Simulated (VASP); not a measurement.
# F (Fm-3m) in VASP: notebook, part 2 of 2

VASP 6.6.1. Earlier steps stand in the parts before.

## Step 3: Electric field gradients, PBE (volume scaled by 1.04)

The input, INCAR:

```
SYSTEM = F
PREC = Accurate ; ENCUT = 520
EDIFF = 1E-8 ; ISMEAR = -1
SIGMA = 0.05 ; LREAL = .FALSE.
LASPH = .TRUE. ; NELM = 80
ALGO = Normal ; ISIF = 2
LWAVE = .FALSE. ; LCHARG = .FALSE.
GGA = PE ; LEFG = .TRUE.
NBANDS = 10
```

The input, KPOINTS:

```
regular mesh
0
G
  16 16 16
  0 0 0
```

The input, POSCAR:

```
F
1.0
    0.0000000000      1.7398861719      1.7398861719
    1.7398861719      0.0000000000      1.7398861719
    1.7398861719      1.7398861719      0.0000000000
F
1
Direct
    0.0000000000      0.0000000000      0.0000000000
```

Potentials or basis: VASP PAW PBE potentials, release 64 (F).

Run with:

```
$ cat potpaw_PBE.64/F/POTCAR > POTCAR
$ mpirun -np 1 vasp_std > vasp.out
```

OUTCAR:

```text
SYSTEM = F
   PREC = Accurate
   ENCUT = 520
   EDIFF = 1E-8
   ISMEAR = -1
   LREAL = .FALSE.
   LASPH = .TRUE.
   NELM = 80
   ISIF = 2
   GGA = PE

 ion  position               nearest neighbor table
   1  0.000  0.000  0.000-

  LATTYP: Found a face centered cubic cell.
 ALAT       =     3.4797723438

  Lattice vectors:

 A1 = (   0.0000000000,   1.7398861719,   1.7398861719)
 A2 = (   1.7398861719,   0.0000000000,   1.7398861719)
 A3 = (   1.7398861719,   1.7398861719,   0.0000000000)

Analysis of symmetry for initial positions (statically):
=====================================================================
 Subroutine PRICEL returns:
 Original cell was already a primitive cell.

 Routine SETGRP: Setting up the symmetry group for a
 face centered cubic supercell.

 Subroutine GETGRP returns: Found 48 space group operations
 (whereof 48 operations were pure point group operations)
 out of a pool of 48 trial point group operations.

The static configuration has the point symmetry O_h .

Analysis of symmetry for dynamics (positions and initial velocities):
=====================================================================
 Subroutine PRICEL returns:
 Original cell was already a primitive cell.

 Routine SETGRP: Setting up the symmetry group for a
 face centered cubic supercell.

 Subroutine GETGRP returns: Found 48 space group operations
 (whereof 48 operations were pure point group operations)
 out of a pool of 48 trial point group operations.

The dynamic configuration has the point symmetry O_h .

 Subroutine INISYM returns: Found 48 space group operations
 (whereof 48 operations are pure point group operations),
 and found     1 'primitive' translations

----------------------------------------------------------------------------------------

                                     Primitive cell

  volume of cell :      10.5340

  direct lattice vectors                    reciprocal lattice vectors
     0.000000000  1.739886172  1.739886172    -0.287375121  0.287375121  0.287375121
     1.739886172  0.000000000  1.739886172     0.287375121 -0.287375121  0.287375121
     1.739886172  1.739886172  0.000000000     0.287375121  0.287375121 -0.287375121

  length of vectors
     2.460570621  2.460570621  2.460570621     0.497748311  0.497748311  0.497748311

  position of ions in fractional coordinates (direct lattice)
     0.000000000  0.000000000  0.000000000

  ion indices of the primitive-cell ions
   primitive index   ion index
                 1           1

----------------------------------------------------------------------------------------

 KPOINTS: regular mesh

Automatic generation of k-mesh.
 Grid dimensions read from file:
 generate k-points for:   16   16   16
[... 63 lines left out ...]
   NELM   =     80;   NELMIN=  2; NELMDL= -5     # of ELM steps
   EDIFF  = 0.1E-07   stopping-criterion for ELM
   LREAL  =      F    real-space projection
   EDIFFG = 0.1E-06   stopping-criterion for IOM
   NSW    =      0    number of steps for IOM
   IBRION =     -1    ionic relax: 0-MD 1-quasi-New 2-CG
   NFREE  =      0    steps in history (QN), initial steepest desc. (CG)
   ISIF   =      2    stress and relaxation
   ISYM   =      2    0-nonsym 1-usesym 2-fastsym
   POTIM  = 0.5000    time-step for ionic-motion
   TEBEG  =    0.0;   TEEND  =   0.0 temperature during run
   PSTRESS=    0.0 pullay stress
   NELECT =       7.0000    total number of electrons
   NUPDOWN=      -1.0000    fix difference up-down
   EMIN   =  10.00;   EMAX   =-10.00  energy-range for DOS
   EFERMI =   0.00;   METHOD = LEGACY
   ISMEAR =    -1;   SIGMA  =   0.05  broadening in eV -4-tet -1-fermi 0-gaus
   EFERMI_NEDOS =   21; number of points for ismear=-14 and -15
   IALGO  =     38    algorithm
   IMIX   =      4    mixing-type and parameters
     AMIX     =   0.40;   BMIX     =  1.00
     AMIX_MAG =   1.60;   BMIX_MAG =  1.00
  volume/ion in A,a.u.               =      10.53        71.09
  Fermi-wavevector in a.u.,A,eV,Ry     =   1.428598  2.699659 27.768021  2.040892
  Thomas-Fermi vector in A             =   2.548642
   LORBIT       =      0    0 simple, 1 ext, 2 COOP (PROOUT), +10 PAW based schemes
   GGA     = PE    functional components
   LHFCALC =     F    Hartree Fock is set to
   AEXX    =    0.0000 exact exchange contribution
   IVDW    =     0    specifies the selected vdW correction
   LEPSILON=     F    determine dielectric tensor
   LRPA    =     F    only Hartree local field effects (RPA)
 non-spin polarized calculation
  energy-cutoff  :      520.00
  volume of cell :       10.53
 maximum number of plane-waves:       296
   NGX =  9   NGY =  9   NGZ =  9

 number of electron       6.9999987 magnetization

 Free energy of the ion-electron system (eV)
  ---------------------------------------------------
  ext. energy  EPLUGINS =         0.00000000
  ---------------------------------------------------
  free energy    TOTEN  =        -0.77705312 eV

  energy without entropy =       -0.75244031  energy(sigma->0) =       -0.76474671

 E-fermi :  -3.8675     XC(G=0): -10.0883

 val. band max:       -3.8683984706   @ k =   0.3750   0.1250   0.0000
 cond. band min:      -3.8653279006   @ k =  -0.3750   0.0625   0.0000
 fundamental gap:      0.0030705700
 Fermi energy:        -3.8675164816

 k-point     1 :       0.0000    0.0000    0.0000
  band No.  band energies     occupation
      1     -25.2861      2.00000
      2      -3.3681      0.00009
      3      -3.3681      0.00009
      4      -3.3681      0.00009
      5       9.5872      0.00000
      6      30.8416      0.00000
      7      30.8416      0.00000
      8      30.8416      0.00000
      9      34.6898      0.00000
     10      40.7590      0.00000
[... 287 lines left out ...]
 k-point    24 :      -0.0625    0.0625    0.0000
  band No.  band energies     occupation
      1     -25.1594      2.00000
      2      -3.8032      0.43276
      3      -3.4672      0.00067
      4      -3.3814      0.00012
      5      10.1410      0.00000
      6      28.1408      0.00000
      7      30.5226      0.00000
      8      31.2210      0.00000
      9      36.7614      0.00000
     10      37.4127      0.00000

 [... further k-points ...]
[... 5 lines left out ...]
  --------------------------------------------------------------------------------------
  -------------------------------------------------------------------------------------
  Total       -0.1579979     -0.1579979     -0.1579979      0.0000000     -0.0000000      0.0000000
  in kB      -24.0308597    -24.0308597    -24.0308597      0.0000000     -0.0000000      0.0000000
  external PRESSURE =     -24.0308597 kB  Pullay stress =       0.0000000 kB

 VOLUME and BASIS-vectors are now :
 -----------------------------------------------------------------------------
  energy-cutoff  :      520.00
  volume of cell :       10.53
      direct lattice vectors                 reciprocal lattice vectors
     0.000000000  1.739886172  1.739886172    -0.287375121  0.287375121  0.287375121
     1.739886172  0.000000000  1.739886172     0.287375121 -0.287375121  0.287375121
     1.739886172  1.739886172  0.000000000     0.287375121  0.287375121 -0.287375121

 POSITION                                       TOTAL-FORCE (eV/Angst)
 -----------------------------------------------------------------------------------
      0.00000      0.00000      0.00000        -0.000000      0.000000      0.000000
 -----------------------------------------------------------------------------------
    total drift:                                0.000000     -0.000000     -0.000000

  FREE ENERGIE OF THE ION-ELECTRON SYSTEM (eV)
  ---------------------------------------------------
  free  energy   TOTEN  =        -0.7770531218 eV

  energy  without entropy=       -0.7524403058  energy(sigma->0) =       -0.76474671

 Electric field gradients (V/A^2)
---------------------------------------------------------------------
 ion       V_xx      V_yy      V_zz      V_xy      V_xz      V_yz
---------------------------------------------------------------------
   1      -0.000    -0.000     0.000     0.006     0.006     0.006
---------------------------------------------------------------------

 Electric field gradients after diagonalization (V/A^2)
 (convention: |V_zz| > |V_xx| > |V_yy|)
----------------------------------------------------------------------
 ion       V_xx      V_yy      V_zz     asymmetry (V_yy - V_xx)/ V_zz
----------------------------------------------------------------------
   1      -0.006    -0.006     0.013       0.000
----------------------------------------------------------------------

           NMR quadrupolar parameters

 Cq : quadrupolar parameter    Cq=e*Q*V_zz/h
 eta: asymmetry parameters     (V_yy - V_xx)/ V_zz
 Q  : nuclear electric quadrupole moment in mb (millibarn)
----------------------------------------------------------------------
 ion       Cq(MHz)       eta       Q (mb)
----------------------------------------------------------------------
   1       0.000       0.000       1.000
----------------------------------------------------------------------
```

OSZICAR:

```text
N       E                     dE             d eps       ncg     rms          rms(c)
DAV:   1     0.130674226664E+02    0.13067E+02   -0.36787E+03  3134   0.604E+02
DAV:   2    -0.655702543451E+00   -0.13723E+02   -0.13393E+02  3294   0.116E+02
DAV:   3    -0.776875886299E+00   -0.12117E+00   -0.11956E+00  3344   0.882E+00
DAV:   4    -0.776985559841E+00   -0.10967E-03   -0.10967E-03  3200   0.347E-01
DAV:   5    -0.776985743611E+00   -0.18377E-06   -0.18420E-06  3302   0.130E-02    0.156E-01
DAV:   6    -0.776946888297E+00    0.38855E-04   -0.93535E-04  3266   0.215E-01    0.781E-02
DAV:   7    -0.777032500591E+00   -0.85612E-04   -0.99195E-05  3252   0.754E-02    0.389E-02
DAV:   8    -0.777051346433E+00   -0.18846E-04   -0.22405E-05  3186   0.471E-02    0.140E-03
DAV:   9    -0.777053004774E+00   -0.16583E-05   -0.14146E-07  3374   0.346E-03    0.527E-04
DAV:  10    -0.777053122545E+00   -0.11777E-06   -0.84293E-08  3222   0.230E-03    0.673E-05
DAV:  11    -0.777053107625E+00    0.14920E-07   -0.48167E-10  2238   0.205E-04    0.326E-05
DAV:  12    -0.777053119822E+00   -0.12197E-07   -0.72681E-11  1730   0.859E-05    0.446E-06
DAV:  13    -0.777053121764E+00   -0.19420E-08   -0.34870E-12  1660   0.202E-05
   1 F= -.77705312E+00 E0= -.76474671E+00  d E =-.246128E-01
```

Run time: 21 s. Hardware: 1 thread of Intel Xeon 6975P-C, shared host; peak memory 0.12 GiB.

What came out:

```
Free energy : -0.7771 eV
Pressure    : -2.4 GPa
```

Caveat: without QUAD_EFG the Cq values of the log hold for a quadrupole moment of 1 mb, not for the nuclei; an odd number of electrons without spin polarisation forces a metal; a magnetic or distorted state may lie lower.
